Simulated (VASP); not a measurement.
# SrHfBr6 (Fm-3m) in VASP: relaxation of cell and atoms with r2SCAN+rVV10

Aim: the relaxation of cell and atoms of SrHfBr6 with r2SCAN+rVV10.

Program: VASP 6.6.1. These are calculated values, not measurements. Logs are shortened: lines on timing, memory, paths and dates and some standing lists are left out, and cuts for length are marked.

### 1 The cell of the first run

Symmetry: Fm-3m, No. 225, cubic system. Conventional cell: a = 11.159 Å, b = 11.159 Å, c = 11.159 Å, α = 90.00°, β = 90.00°, γ = 90.00°. Sr (site symmetry m-3m) has 6 Br at 2.99 Å within 3.9 Å. Hf (site symmetry m-3m) has 6 Br at 2.59 Å within 3.4 Å. Within 3.4 Å of Br (site symmetry 4mm) lie 1 Hf at 2.59 Å and 1 Sr at 2.99 Å.

### 2 Relaxation of cell and atoms, r2SCAN+rVV10

File POSCAR:

```
SrHfBr6
1.0
    0.0000000000      5.5795779855      5.5795779855
    5.5795779855      0.0000000000      5.5795779855
    5.5795779855      5.5795779855      0.0000000000
Sr Hf Br
1 1 6
Direct
    0.5000000000      0.5000000000      0.5000000000
    0.0000000000      0.0000000000      0.0000000000
    0.7682801978      0.2317198022      0.2317198022
    0.2317198022      0.7682801978      0.7682801978
    0.2317198022      0.7682801978      0.2317198022
    0.7682801978      0.2317198022      0.7682801978
    0.2317198022      0.2317198022      0.7682801978
    0.7682801978      0.7682801978      0.2317198022
```

File INCAR.step1:

```
PREC     = Accurate       # precision mode
ENCUT    = 600            # plane-wave cutoff, eV
ISMEAR   = -1             # smearing method
SIGMA    = 0.03           # smearing width, eV
LREAL    = F              # projectors in reciprocal space
LASPH    = T              # aspherical terms in the spheres
NELM     = 100            # most SCF steps
GGA      = PE             # functional
ALGO     = Normal         # electronic algorithm
EDIFF    = 1E-4           # SCF threshold, eV
LWAVE    = T              # write WAVECAR
LCHARG   = F              # write CHGCAR
```

File INCAR.step2:

```
PREC     = Accurate       # precision mode
ENCUT    = 600            # plane-wave cutoff, eV
EDIFF    = 1E-6           # SCF threshold, eV
ISMEAR   = -1             # smearing method
SIGMA    = 0.03           # smearing width, eV
LREAL    = F              # projectors in reciprocal space
LASPH    = T              # aspherical terms in the spheres
NELM     = 100            # most SCF steps
ALGO     = Normal         # electronic algorithm
ISIF     = 3              # what is computed and relaxed
LWAVE    = F              # write WAVECAR
LCHARG   = F              # write CHGCAR
METAGGA  = R2SCAN         # meta-GGA
LMIXTAU  = T            
LUSE_VDW = T            
IVDW_NL  = 2            
BPARAM   = 11.95        
CPARAM   = 0.0093       
IBRION   = 2              # ionic algorithm
NSW      = 100            # ionic steps
EDIFFG   = -0.01          # ionic threshold
ISTART   = 1
```

File KPOINTS:

```
regular mesh
0
Gamma
  4 4 4
```

Potentials or basis: VASP PAW PBE potentials, release 64 (Sr_sv, Hf_pv, Br).

Launch:

```sh
$ cat potpaw_PBE.64/Sr_sv/POTCAR potpaw_PBE.64/Hf_pv/POTCAR potpaw_PBE.64/Br/POTCAR > POTCAR
$ cp INCAR.step1 INCAR
$ mpirun -np 1 vasp_std > vasp.out
$ cp INCAR.step2 INCAR
$ mpirun -np 1 vasp_std > vasp.out
```

OUTCAR:

```text
PREC = Accurate
   ENCUT = 600
   EDIFF = 1E-6
   ISMEAR = -1
   LREAL = F
   LASPH = T
   NELM = 100
   ISIF = 3
   METAGGA = R2SCAN
   IVDW_NL = 2
   BPARAM = 11.95
   IBRION = 2
   NSW = 100
   EDIFFG = -0.01
   ISTART = 1

 ion  position               nearest neighbor table
   1  0.500  0.500  0.500-   3 2.99   4 2.99   5 2.99   6 2.99   7 2.99   8 2.99
   2  0.000  0.000  0.000-   3 2.59   4 2.59   5 2.59   6 2.59   7 2.59   8 2.59
   3  0.768  0.232  0.232-   2 2.59   1 2.99
   4  0.232  0.768  0.768-   2 2.59   1 2.99
   5  0.232  0.768  0.232-   2 2.59   1 2.99
   6  0.768  0.232  0.768-   2 2.59   1 2.99
   7  0.232  0.232  0.768-   2 2.59   1 2.99
   8  0.768  0.768  0.232-   2 2.59   1 2.99

  LATTYP: Found a face centered cubic cell.
 ALAT       =    11.1591559710

  Lattice vectors:

 A1 = (   0.0000000000,   5.5795779855,   5.5795779855)
 A2 = (   5.5795779855,   0.0000000000,   5.5795779855)
 A3 = (   5.5795779855,   5.5795779855,   0.0000000000)

Analysis of symmetry for initial positions (statically):
=====================================================================
 Subroutine PRICEL returns:
 Original cell was already a primitive cell.

 Routine SETGRP: Setting up the symmetry group for a
 face centered cubic supercell.

 Subroutine GETGRP returns: Found 48 space group operations
 (whereof 48 operations were pure point group operations)
 out of a pool of 48 trial point group operations.

The static configuration has the point symmetry O_h .

Analysis of symmetry for dynamics (positions and initial velocities):
=====================================================================
 Subroutine PRICEL returns:
 Original cell was already a primitive cell.

 Routine SETGRP: Setting up the symmetry group for a
 face centered cubic supercell.

 Subroutine GETGRP returns: Found 48 space group operations
 (whereof 48 operations were pure point group operations)
 out of a pool of 48 trial point group operations.

The dynamic configuration has the point symmetry O_h .

 Subroutine INISYM returns: Found 48 space group operations
 (whereof 48 operations are pure point group operations),
 and found     1 'primitive' translations

----------------------------------------------------------------------------------------
[... 74 lines left out ...]
   dimension x,y,z NGXF=   128 NGYF=  128 NGZF=  128
   ions per type =               1   1   6
   NGX,Y,Z   is equivalent  to a cutoff of  13.48, 13.48, 13.48 a.u.
   NGXF,Y,Z  is equivalent  to a cutoff of  26.97, 26.97, 26.97 a.u.
 SYSTEM =  unknown system
   PREC   = accura    normal or accurate (medium, high low for compatibility)
   ISTART =      1    job   : 0-new  1-cont  2-samecut
   ICHARG =      0    charge: 1-file 2-atom 10-const
   ISPIN  =      1    spin polarized calculation?
   LNONCOLLINEAR =      F non collinear calculations
   LSORBIT =      F    spin-orbit coupling
   LASPH  =      T    aspherical Exc in radial PAW
   ENCUT  =  600.0 eV  44.10 Ry    6.64 a.u.  15.76 15.76 15.76*2*pi/ulx,y,z
   NELM   =    100;   NELMIN=  2; NELMDL=  0     # of ELM steps
   EDIFF  = 0.1E-05   stopping-criterion for ELM
   LREAL  =      F    real-space projection
   EDIFFG = -.1E-01   stopping-criterion for IOM
   NSW    =    100    number of steps for IOM
   IBRION =      2    ionic relax: 0-MD 1-quasi-New 2-CG
   NFREE  =      1    steps in history (QN), initial steepest desc. (CG)
   ISIF   =      3    stress and relaxation
   ISYM   =      2    0-nonsym 1-usesym 2-fastsym
   POTIM  = 0.5000    time-step for ionic-motion
   TEBEG  =    0.0;   TEEND  =   0.0 temperature during run
   PSTRESS=    0.0 pullay stress
   NELECT =      62.0000    total number of electrons
   NUPDOWN=      -1.0000    fix difference up-down
   EMIN   =  10.00;   EMAX   =-10.00  energy-range for DOS
   EFERMI =   0.00;   METHOD = LEGACY
   ISMEAR =    -1;   SIGMA  =   0.03  broadening in eV -4-tet -1-fermi 0-gaus
   EFERMI_NEDOS =   21; number of points for ismear=-14 and -15
   IALGO  =     38    algorithm
   IMIX   =      4    mixing-type and parameters
     AMIX     =   0.40;   BMIX     =  1.00
     AMIX_MAG =   1.60;   BMIX_MAG =  1.00
  volume/ion in A,a.u.               =      43.43       293.05
  Fermi-wavevector in a.u.,A,eV,Ry     =   0.921709  1.741778 11.558807  0.849548
  Thomas-Fermi vector in A             =   2.047156
   LORBIT       =      0    0 simple, 1 ext, 2 COOP (PROOUT), +10 PAW based schemes
   METAGGA = R2SCAN    functional components
   LHFCALC =     F    Hartree Fock is set to
   AEXX    =    0.0000 exact exchange contribution
   IVDW_NL    =     2    kernel type
   BPARAM     =11.9500
   IVDW    =     0    specifies the selected vdW correction
   LEPSILON=     F    determine dielectric tensor
   LRPA    =     F    only Hartree local field effects (RPA)
 conjugate gradient relaxation of ions
 non-spin polarized calculation
  energy-cutoff  :      600.00
  volume of cell :      347.40
 maximum number of plane-waves:     11618
   NGX = 31   NGY = 31   NGZ = 31

--------------------------------------- Ionic step        1  -------------------------------------------

 number of electron      62.0000003 magnetization

 Free energy of the ion-electron system (eV)
  ---------------------------------------------------
  ext. energy  EPLUGINS =         0.00000000
  ---------------------------------------------------
  free energy    TOTEN  =      -152.25879265 eV

  energy without entropy =     -152.25879265  energy(sigma->0) =     -152.25879265

------------------------ aborting loop because EDIFF is reached ----------------------------------------

  FORCE on cell =-STRESS in cart. coord.  units (eV):
  Direction    XX          YY          ZZ          XY          YZ          ZX
  --------------------------------------------------------------------------------------
  -------------------------------------------------------------------------------------
  Total        0.6187271      0.6187271      0.6187271      0.0000000      0.0000000     -0.0000000
  in kB        2.8534854      2.8534854      2.8534854      0.0000000      0.0000000     -0.0000000
  external PRESSURE =       2.8534854 kB  Pullay stress =       0.0000000 kB
[... 155 lines left out ...]
--------------------------------------- Ionic step        5  -------------------------------------------

 number of electron      62.0000003 magnetization

 Free energy of the ion-electron system (eV)
  ---------------------------------------------------
  ext. energy  EPLUGINS =         0.00000000
  ---------------------------------------------------
  free energy    TOTEN  =      -152.26232795 eV

  energy without entropy =     -152.26232795  energy(sigma->0) =     -152.26232795

 E-fermi :  -1.5367     XC(G=0):  -7.0534

 val. band max:       -2.3110608625   @ k =   0.0000   0.0000   0.0000
 cond. band min:       1.0320963127   @ k =   0.0000   0.0000   0.0000
 fundamental gap:      3.3431571752
 Fermi energy:        -1.5367197017

 k-point     1 :       0.0000    0.0000    0.0000
  band No.  band energies     occupation
      1     -37.4620      2.00000
      2     -34.1302      2.00000
      3     -34.1302      2.00000
      4     -34.1302      2.00000
      5     -18.9328      2.00000
      6     -18.9328      2.00000
[... 344 lines left out ...]
  FREE ENERGIE OF THE ION-ELECTRON SYSTEM (eV)
  ---------------------------------------------------
  free  energy   TOTEN  =      -152.2623279525 eV

  energy  without entropy=     -152.2623279525  energy(sigma->0) =     -152.26232795

 reached required accuracy - stopping structural energy minimisation
```

OUTCAR.step1:

```text
PREC = Accurate
   ENCUT = 600
   ISMEAR = -1
   LREAL = F
   LASPH = T
[... 543 lines left out ...]
      5.57958      2.58580      5.57958        -0.000000      0.098181      0.000000
      5.57958      8.57336      5.57958        -0.000000     -0.098181      0.000000
      5.57958      5.57958      2.58580        -0.000000      0.000000      0.098181
      5.57958      5.57958      8.57336        -0.000000      0.000000     -0.098181
 -----------------------------------------------------------------------------------
    total drift:                               -0.000000     -0.000000     -0.000000

  FREE ENERGIE OF THE ION-ELECTRON SYSTEM (eV)
  ---------------------------------------------------
  free  energy   TOTEN  =       -34.2589503701 eV

  energy  without entropy=      -34.2589503701  energy(sigma->0) =      -34.25895037
```

OSZICAR.step1:

```text
N       E                     dE             d eps       ncg     rms          rms(c)
DAV:   1     0.495541916230E+03    0.49554E+03   -0.28823E+04   648   0.155E+03
DAV:   2     0.157809802597E+02   -0.47976E+03   -0.46831E+03   836   0.302E+02
DAV:   3    -0.349078258435E+02   -0.50689E+02   -0.50487E+02   803   0.912E+01
DAV:   4    -0.363303588365E+02   -0.14225E+01   -0.14196E+01   912   0.164E+01
DAV:   5    -0.363896518423E+02   -0.59293E-01   -0.59280E-01   912   0.198E+00    0.448E+01
DAV:   6    -0.343245579782E+02    0.20651E+01   -0.51607E+00   672   0.805E+00    0.335E+01
DAV:   7    -0.343166291510E+02    0.79288E-02   -0.18585E+00   744   0.595E+00    0.710E+00
DAV:   8    -0.342623594997E+02    0.54270E-01   -0.30772E-01   775   0.239E+00    0.134E+00
DAV:   9    -0.342589935137E+02    0.33660E-02   -0.51681E-02   715   0.984E-01    0.732E-01
DAV:  10    -0.342589080061E+02    0.85508E-04   -0.54405E-03   712   0.321E-01    0.393E-01
DAV:  11    -0.342589503701E+02   -0.42364E-04   -0.43952E-04   659   0.105E-01
   1 F= -.34258950E+02 E0= -.34258950E+02  d E =-.125610E-11
```

Run time: 75 min. Hardware: 1 thread of AMD EPYC 9755, shared host; peak memory 1.6 GiB.

What came out:

```
Free energy                           : -152.2623 eV
Relaxed volume                        : 43.93 Å³/atom
Relaxed cell                          : a = 7.921 Å, b = 7.921 Å, c = 7.921 Å, α = 60.00°, β = 60.00°, γ = 60.00°
Space group after relaxing (to 0.1 Å) : Fm-3m (No. 225)
Energy gained by relaxing             : 0.4 meV/atom
Ionic steps                           : 5
Pressure after relaxing               : 0.0 GPa
Band gap on the k mesh                : 3.34 eV
```

The path:
| step | energy change (eV) | largest force (eV/Å) | pressure (GPa) | volume (Å³) |
| --- | --- | --- | --- | --- |
| 1 | 0.0000 | 0.0042 | 0.29 | 347.40 |
| 2 | -0.0024 | 0.0742 | -0.09 | 351.31 |
| 3 | -0.0026 | 0.0560 | 0.00 | 350.38 |
| 4 | -0.0033 | 0.0281 | 0.00 | 350.91 |
| 5 | -0.0035 | 0.0009 | 0.00 | 351.44 |

Final structure:
```
CELL_PARAMETERS angstrom
0.00000 5.60108 5.60108
5.60108 0.00000 5.60108
5.60108 5.60108 0.00000
ATOMIC_POSITIONS crystal
Sr 0.50000 0.50000 0.50000
Hf 0.00000 0.00000 0.00000
Br 0.76872 0.23128 0.23128
Br 0.23128 0.76872 0.76872
Br 0.23128 0.76872 0.23128
Br 0.76872 0.23128 0.76872
Br 0.23128 0.23128 0.76872
Br 0.76872 0.76872 0.23128
```

Levels at points of the mesh, in eV from the valence-band top:
| k point | band 28 | band 29 | band 30 | band 31 | band 32 | band 33 | band 34 | band 35 |
| --- | --- | --- | --- | --- | --- | --- | --- | --- |
| (0.00, 0.00, 0.00) | -0.55 | 0.00 | 0.00 | 0.00 | 3.34 | 3.34 | 3.34 | 5.32 |
| (0.50, 0.00, 0.00) | -0.52 | -0.29 | -0.29 | -0.20 | 3.64 | 3.76 | 3.76 | 6.04 |
| (0.50, 0.50, 0.00) | -0.64 | -0.60 | -0.60 | 0.00 | 3.35 | 3.96 | 3.96 | 4.97 |

Caveat: the PAW data sets were made with another functional, which shifts forces and pressure a little; spin-orbit coupling is left out, which moves the levels of the heavy elements. A k mesh can miss the band edges.
